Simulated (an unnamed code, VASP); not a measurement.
**One calculation of ScBiTe3, two programs**

```xyz
5
Lattice="4.1942 0.0000 0.0000 0.0000 4.1942 0.0000 0.0000 0.0000 9.4216" Properties=species:S:1:pos:R:3 pbc="T T T"
Sc    0.0000    0.0000    4.7108
Bi    2.0971    2.0971    0.0000
Te    2.0971    2.0971    3.1601
Te    2.0971    2.0971    6.2615
Te    0.0000    0.0000    0.0000
```

Alike in both runs: task single point; functional PBE; k mesh 4 × 4 × 2; occupations gaussian, width 0.1 eV; collinear spin.

|  | VASP | unnamed code |
| --- | --- | --- |
| version | VASP 6.6.1 | unnamed code |
| potentials or method | VASP PAW PBE potentials, release 64 (Sc_sv, Bi_d, Te) | scalar-relativistic, plane waves, PAW |
| plane-wave cutoff (eV) | 520 | 420 |
| valence electrons in the cell | 44 | 74 |

```csv
,VASP,unnamed code,unnamed code less VASP
gap on the k mesh at the Fermi level (eV),none,none,-
pressure (GPa),0.0,0.0,0.00
"traceless stress, the component that is largest in VASP (GPa)",0.11,0.13,+0.022
rms of the force components (eV/Å),0.012,0.009,-0.0023
net moment per atom (μB),0.00,0.00,0.000
```

Atom by atom the forces differ by 0.002 eV/Å (rms over components). A gap of «none» marks a metal or a gap that the smearing closes. VASP's potentials hold 44 valence electrons a cell and the unnamed code's 74, so a difference there can come from the potentials and not from the codes. The unnamed code's warnings: seeded moment not kept.

The k mesh is coarse, so the values compare programs but aren't converged. Spin-orbit coupling is off throughout.

Run times:

|  | VASP | unnamed code |
| --- | --- | --- |
| wall time | not given | 22 s |
| run on | 1 core | 1 thread |
| processor | virtual AMD Turin | Arm Neoverse V2 |
| launch command | `mpirun -np 1 vasp_std > vasp.out` | `dft run input.yaml --threads 1 --pin off --max-ram 2560MiB --backend cpu --events-out ev --progress --plain --runs-dir out` |

Each time is that of a single run on a host shared with other jobs, which can slow it. A time includes anything else that the run computed. The unnamed code was a development build.
